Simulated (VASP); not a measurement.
# Hf (P6_3/mmc) in VASP: single point with PBEsol+D4

Aim: the single point of Hf with PBEsol+D4.

Program: VASP 6.6.1. These are calculated values, not measurements. Logs are shortened: lines on timing, memory, paths and dates and some standing lists are left out, and cuts for length are marked.

## 1. The cell of the first run

It takes space group P6_3/mmc (No. 194, hexagonal). Conventional cell: a = 3.152 Å, b = 3.152 Å, c = 4.983 Å, α = 90.00°, β = 90.00°, γ = 120.00°. Within 4.1 Å of Hf (site symmetry -6m2) lie 12 Hf at 3.09 to 3.15 Å.

## 2. Single point, PBEsol+D4

The input, INCAR:

```
SYSTEM = Hf
PREC     = Accurate       ! precision mode
ENCUT    = 500            ! plane-wave cutoff, eV
EDIFF    = 1E-6           ! SCF threshold, eV
ISMEAR   = 0              ! smearing method
SIGMA    = 0.1            ! smearing width, eV
LREAL    = .False.        ! projectors in reciprocal space
LASPH    = .True.         ! aspherical terms in the spheres
NELM     = 120            ! most SCF steps
ALGO     = Normal         ! electronic algorithm
ISIF     = 2              ! what is computed and relaxed
LWAVE    = .False.        ! write WAVECAR
LCHARG   = .False.        ! write CHGCAR
GGA      = PS             ! functional
IVDW     = 13             ! dispersion correction
NBANDS   = 17             ! bands
GGA_COMPAT= .False.
```

The input, KPOINTS:

```
regular mesh
0
Gamma
  15 15 8
  0 0 0
```

The input, POSCAR:

```
Hf
1.0
    3.1519692842      0.0000000000      0.0000000000
   -1.5759846421      2.7296854721      0.0000000000
    0.0000000000      0.0000000000      4.9826085322
Hf
2
Direct
    0.3333333333      0.6666666667      0.2500000000
    0.6666666667      0.3333333333      0.7500000000
```

Potentials or basis: VASP PAW PBE potentials, release 64 (Hf_pv).

Launch:

```
> cat potpaw_PBE.64/Hf_pv/POTCAR > POTCAR
> mpirun -np 1 vasp_std > vasp.out
```

OUTCAR:

```text
SYSTEM = Hf
   PREC = Accurate
   ENCUT = 500
   EDIFF = 1E-6
   ISMEAR = 0
   LREAL = .False.
   LASPH = .True.
   NELM = 120
   ISIF = 2
   GGA = PS
   IVDW = 13

 ion  position               nearest neighbor table
   1  0.333  0.667  0.250-   2 3.09   2 3.09   2 3.09   2 3.09   2 3.09   2 3.09
   2  0.667  0.333  0.750-   1 3.09   1 3.09   1 3.09   1 3.09   1 3.09   1 3.09

  LATTYP: Found a hexagonal cell.
 ALAT       =     3.1519692842
 C/A-ratio  =     1.5807922232

  Lattice vectors:

 A1 = (   3.1519692842,   0.0000000000,   0.0000000000)
 A2 = (  -1.5759846421,   2.7296854721,   0.0000000000)
 A3 = (   0.0000000000,   0.0000000000,   4.9826085322)

Analysis of symmetry for initial positions (statically):
=====================================================================
 Subroutine PRICEL returns:
 Original cell was already a primitive cell.

 Routine SETGRP: Setting up the symmetry group for a
 hexagonal supercell.

 Subroutine GETGRP returns: Found 24 space group operations
 (whereof 12 operations were pure point group operations)
 out of a pool of 24 trial point group operations.

The static configuration has the point symmetry D_3d.
 The point group associated with its full space group is D_6h.

Analysis of symmetry for dynamics (positions and initial velocities):
=====================================================================
 Subroutine PRICEL returns:
 Original cell was already a primitive cell.

 Routine SETGRP: Setting up the symmetry group for a
 hexagonal supercell.

 Subroutine GETGRP returns: Found 24 space group operations
 (whereof 12 operations were pure point group operations)
 out of a pool of 24 trial point group operations.

The dynamic configuration has the point symmetry D_3d.
 The point group associated with its full space group is D_6h.

 Subroutine INISYM returns: Found 24 space group operations
 (whereof 12 operations are pure point group operations),
 and found     1 'primitive' translations

----------------------------------------------------------------------------------------

                                     Primitive cell

  volume of cell :      42.8698

  direct lattice vectors                    reciprocal lattice vectors
     3.151969284  0.000000000  0.000000000     0.317261975  0.183171287  0.000000000
    -1.575984642  2.729685472  0.000000000     0.000000000  0.366342573  0.000000000
     0.000000000  0.000000000  4.982608532     0.000000000  0.000000000  0.200698087

  length of vectors
     3.151969284  3.151969284  4.982608532     0.366342573  0.366342573  0.200698087
[... 82 lines left out ...]
   LREAL  =      F    real-space projection
   EDIFFG = 0.1E-04   stopping-criterion for IOM
   NSW    =      0    number of steps for IOM
   IBRION =     -1    ionic relax: 0-MD 1-quasi-New 2-CG
   NFREE  =      0    steps in history (QN), initial steepest desc. (CG)
   ISIF   =      2    stress and relaxation
   ISYM   =      2    0-nonsym 1-usesym 2-fastsym
   POTIM  = 0.5000    time-step for ionic-motion
   TEBEG  =    0.0;   TEEND  =   0.0 temperature during run
   PSTRESS=    0.0 pullay stress
   NELECT =      20.0000    total number of electrons
   NUPDOWN=      -1.0000    fix difference up-down
   EMIN   =  10.00;   EMAX   =-10.00  energy-range for DOS
   EFERMI =   0.00;   METHOD = LEGACY
   ISMEAR =     0;   SIGMA  =   0.10  broadening in eV -4-tet -1-fermi 0-gaus
   EFERMI_NEDOS =   21; number of points for ismear=-14 and -15
   IALGO  =     38    algorithm
   IMIX   =      4    mixing-type and parameters
     AMIX     =   0.40;   BMIX     =  1.00
     AMIX_MAG =   1.60;   BMIX_MAG =  1.00
  volume/ion in A,a.u.               =      21.43       144.65
  Fermi-wavevector in a.u.,A,eV,Ry     =   1.269700  2.399385 21.934463  1.612138
  Thomas-Fermi vector in A             =   2.402727
   LORBIT       =      0    0 simple, 1 ext, 2 COOP (PROOUT), +10 PAW based schemes
   GGA     = PS    functional components
   LHFCALC =     F    Hartree Fock is set to
   AEXX    =    0.0000 exact exchange contribution
   IVDW    =    13    specifies the selected vdW correction
   LEPSILON=     F    determine dielectric tensor
   LRPA    =     F    only Hartree local field effects (RPA)
 non-spin polarized calculation
 Gauss-broadening in eV      SIGMA  =   0.10
  energy-cutoff  :      500.00
  volume of cell :       42.87
 maximum number of plane-waves:      1100
 NGX is ok and might be reduce to    24

 number of electron      19.9999995 magnetization

 Free energy of the ion-electron system (eV)
  ---------------------------------------------------
  ext. energy  EPLUGINS =         0.00000000
  ---------------------------------------------------
  free energy    TOTEN  =       -21.00976099 eV

  energy without entropy =      -21.00234125  energy(sigma->0) =      -21.00605112

 E-fermi :   5.0637     XC(G=0): -11.5884

 val. band max:        5.0570481245   @ k =   0.0667   0.0667   0.1250
 cond. band min:       5.0717863093   @ k =   0.0667   0.0000   0.5000
 fundamental gap:      0.0147381849
 Fermi energy:         5.0636926501

 k-point     1 :       0.0000    0.0000    0.0000
  band No.  band energies     occupation
      1     -25.9516      2.00000
      2     -25.0871      2.00000
      3     -25.0871      2.00000
      4     -24.9428      2.00000
      5     -24.9391      2.00000
      6     -24.9391      2.00000
[... 457 lines left out ...]
      4     -25.4079      2.00000
      5     -25.2545      2.00000
      6     -25.1916      2.00000
[... 9 lines left out ...]
     16      11.2778      0.00000
     17      11.7829      0.00000

 [... further k-points ...]

------------------------ aborting loop because EDIFF is reached ----------------------------------------

  DFT-D4 for vdW energy calculation

  Edisp (eV):   -0.25503

  FORCE on cell =-STRESS in cart. coord.  units (eV):
  Direction    XX          YY          ZZ          XY          YZ          ZX
  --------------------------------------------------------------------------------------
  -------------------------------------------------------------------------------------
  Total      -0.09262    -0.09262    -0.11762     0.00000     0.00000     0.00000
  in kB      -3.46154    -3.46154    -4.39581     0.00000     0.00000     0.00000
  external pressure =       -3.77 kB  Pullay stress =        0.00 kB

 VOLUME and BASIS-vectors are now :
 -----------------------------------------------------------------------------
  energy-cutoff  :      500.00
  volume of cell :       42.87
      direct lattice vectors                 reciprocal lattice vectors
     3.151969284  0.000000000  0.000000000     0.317261975  0.183171287  0.000000000
    -1.575984642  2.729685472  0.000000000     0.000000000  0.366342573  0.000000000
     0.000000000  0.000000000  4.982608532     0.000000000  0.000000000  0.200698087

 POSITION                                       TOTAL-FORCE (eV/Angst)
 -----------------------------------------------------------------------------------
     -0.00000      1.81979      1.24565        -0.000000     -0.000000      0.000000
      1.57598      0.90990      3.73696         0.000000      0.000000      0.000000
 -----------------------------------------------------------------------------------
    total drift:                                0.000000     -0.000000      0.000000

  FREE ENERGIE OF THE ION-ELECTRON SYSTEM (eV)
  ---------------------------------------------------
  free  energy   TOTEN  =       -21.2647875005 eV

  energy  without entropy=      -21.2573677548  energy(sigma->0) =      -21.26107763
```

OSZICAR:

```text
N       E                     dE             d eps       ncg     rms          rms(c)
DAV:   1     0.496376723096E+02    0.49638E+02   -0.11241E+04  4598   0.109E+03
DAV:   2    -0.198987051150E+02   -0.69536E+02   -0.67793E+02  6083   0.248E+02
DAV:   3    -0.217412559356E+02   -0.18426E+01   -0.18275E+01  5690   0.271E+01
DAV:   4    -0.217556996677E+02   -0.14444E-01   -0.14436E-01  5920   0.289E+00
DAV:   5    -0.217558393520E+02   -0.13968E-03   -0.13967E-03  5802   0.245E-01    0.674E+01
DAV:   6    -0.212124276432E+02    0.54341E+00   -0.48068E-01  5501   0.439E+00    0.399E+01
DAV:   7    -0.210198927546E+02    0.19253E+00   -0.80029E-01  5566   0.545E+00    0.187E+00
DAV:   8    -0.210096650331E+02    0.10228E-01   -0.50342E-02  5363   0.147E+00    0.396E-01
DAV:   9    -0.210097695508E+02   -0.10452E-03   -0.11421E-03  6207   0.236E-01    0.191E-01
DAV:  10    -0.210097593558E+02    0.10195E-04   -0.43163E-05  5389   0.451E-02    0.177E-01
DAV:  11    -0.210097608813E+02   -0.15255E-05   -0.37280E-06  5737   0.129E-02    0.155E-02
DAV:  12    -0.210097609944E+02   -0.11311E-06   -0.36057E-07  2951   0.416E-03
   1 F= -.21264788E+02 E0= -.21261078E+02  d E =-.741975E-02
```

Run time: 44 s. Hardware: 1 thread of Intel Xeon (Emerald Rapids), shared host; peak memory 0.21 GiB.

Results:

| Item | Value |
| --- | --- |
| Free energy | -21.2648 eV |
| Pressure | -0.4 GPa |
| Band gap on the k mesh | zero (bands 10 and 11 overlap by 1.61 eV) |
| Dispersion energy per atom | -0.128 eV |

Stress tensor (GPa, compression positive):
```
-0.35  0.00  0.00
 0.00 -0.35  0.00
 0.00  0.00 -0.44
```

Caveat: the PAW data sets were made with another functional, which shifts forces and pressure a little; spin-orbit coupling is left out, which moves the levels of the heavy elements.
